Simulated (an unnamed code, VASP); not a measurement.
# Pb in VASP and in the unnamed code

```
Pb
1.0
    -7.55863    7.55863    0.00000
    -7.55863    0.00000    7.55863
     0.00000    7.55863    7.55863
Pb
27
Direct
  0.00000 0.00000 0.00000
  0.33333 0.00000 0.00000
  0.00000 0.33333 0.00000
  0.00000 0.00000 0.33333
  0.66667 0.00000 0.00000
  0.33333 0.33333 0.00000
  0.33333 0.00000 0.33333
  0.00000 0.66667 0.00000
  0.00000 0.33333 0.33333
  0.00000 0.00000 0.66667
  0.66667 0.33333 0.00000
  0.66667 0.00000 0.33333
  0.33333 0.66667 0.00000
  0.33333 0.33333 0.33333
  0.33333 0.00000 0.66667
  0.00000 0.66667 0.33333
  0.00000 0.33333 0.66667
  0.66667 0.66667 0.00000
  0.66667 0.33333 0.33333
  0.66667 0.00000 0.66667
  0.33333 0.66667 0.33333
  0.33333 0.33333 0.66667
  0.00000 0.66667 0.66667
  0.66667 0.66667 0.33333
  0.66667 0.33333 0.66667
  0.33333 0.66667 0.66667
  0.66667 0.66667 0.66667
```

Alike in both runs: task single point; functional PBE; k mesh 5 × 5 × 5; occupations gaussian, width 0.1 eV; no spin polarisation.

```csv
,VASP,unnamed code
version,VASP 6.6.1,unnamed code
potentials or method,"VASP PAW PBE potentials, release 64 (Pb_d)","scalar-relativistic, plane waves, PAW"
plane-wave cutoff (eV),520,420
valence electrons in the cell,378,378
```

VASP gave:

```
gap on the k mesh at the Fermi level (eV) : none
pressure (GPa)                            : -0.1
```

Which values does the unnamed code return?

gap on the k mesh at the Fermi level (eV): none; pressure (GPa): 0.0.

A gap of «none» marks a metal or a gap that the smearing closes.

Neither program's run includes spin-orbit coupling.

Cost of the runs:

- unnamed code: 33 s of wall time on 4 threads of an Intel Xeon at 2.7 GHz, started by `dft run input.yaml --threads 4 --pin off --max-ram 8192MiB --backend cpu --events-out ev --progress --plain --runs-dir out`.

Each run was timed once on a shared host, so it is rough. A run may also have computed things that aren't shown. The unnamed code was a development build.
